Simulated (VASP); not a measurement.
**BaTiO3: single point with r2SCAN+U**

The system is BaTiO3.

```
CELL_PARAMETERS angstrom
4.21754 0.00000 0.00000
0.00000 3.00071 2.55557
0.00000 -3.00071 2.55557
ATOMIC_POSITIONS crystal
Ba 0.00000 0.00441 0.00441
Ti 0.50000 0.51358 0.51358
O 0.00000 0.49471 0.49471
O 0.50000 0.49543 0.98809
O 0.50000 0.98809 0.49543
```

This cell differs from its parent crystal: ratio of the length along z to the lengths across it x 0.85, volume and fractional coordinates fixed.

```yaml
Program: VASP 6.6.1
Task: single point
Functional: r2SCAN
Potentials_or_basis: VASP PAW PBE potentials, release 64 (Ba_sv, Ti_sv, O)
Cutoff: 520 eV
k_mesh: 6 × 6 × 6
Occupations: gaussian, width 0.05 eV
Spin: no spin polarisation
Hubbard_terms: Ti d U = 4.0 eV
Dipole_correction: no
Further_INCAR_settings: ALGO = Normal; EDIFF = 1e-06; NBANDS = 28
```

The pressure is 6.8 GPa and the largest force is 0.831 eV/Å. The band gap on the k mesh is 1.91 eV (least direct gap 2.01 eV).

Forces in eV/Å, atoms in the order of the input:
```
Ba   0.000  0.000 -0.230
Ti   0.000  0.000 -0.831
O    0.000  0.000  0.366
O    0.000 -0.272  0.347
O    0.000  0.272  0.347
```

Stress tensor (GPa, compression positive):
```
-5.00  0.00  0.00
 0.00 -9.92  0.00
 0.00  0.00 35.34
```

Levels at points of the mesh, in eV from the valence-band top:
```
           k point  band 17  band 18  band 19  band 20  band 21  band 22  band 23  band 24
(0.00, 0.00, 0.00)    -1.02    -0.90    -0.89    -0.10     1.91     2.29     2.52     3.59
(0.50, 0.00, 0.00)    -1.98    -1.97    -1.00    -0.49     2.64     3.31     3.65     4.01
(0.00, 0.50, 0.00)    -2.40    -2.17    -1.36    -1.32     2.45     3.59     4.06     4.07
(0.50, 0.50, 0.00)    -2.35    -1.57    -1.51    -0.69     3.44     3.82     4.30     4.74
(0.00, 0.50, 0.50)    -2.35    -1.24    -0.45    -0.05     3.79     4.16     4.27     4.55
(0.50, 0.50, 0.50)    -2.11    -0.48    -0.33     0.00     4.22     4.59     4.69     6.08
```

Eigenvalues of the final occupation matrices:
| site | spin | trace | eigenvalues |
| --- | --- | --- | --- |
| site 2 d | 1 | 0.77 | 0.09 0.09 0.12 0.21 0.26 |
| site 2 d | 2 | 0.77 | 0.09 0.09 0.12 0.21 0.26 |

Wall time 7.1 min on 1 thread of Oxide Virtual Turin-like Processor, with other jobs on the host, peak memory 0.21 GiB.

Caveat: the stress differs along the axes, from -10 to 35 GPa; the PAW data sets were made with another functional, which shifts forces and pressure a little; spin-orbit coupling is left out, which moves the levels of the heavy elements. A k mesh can miss the band edges.
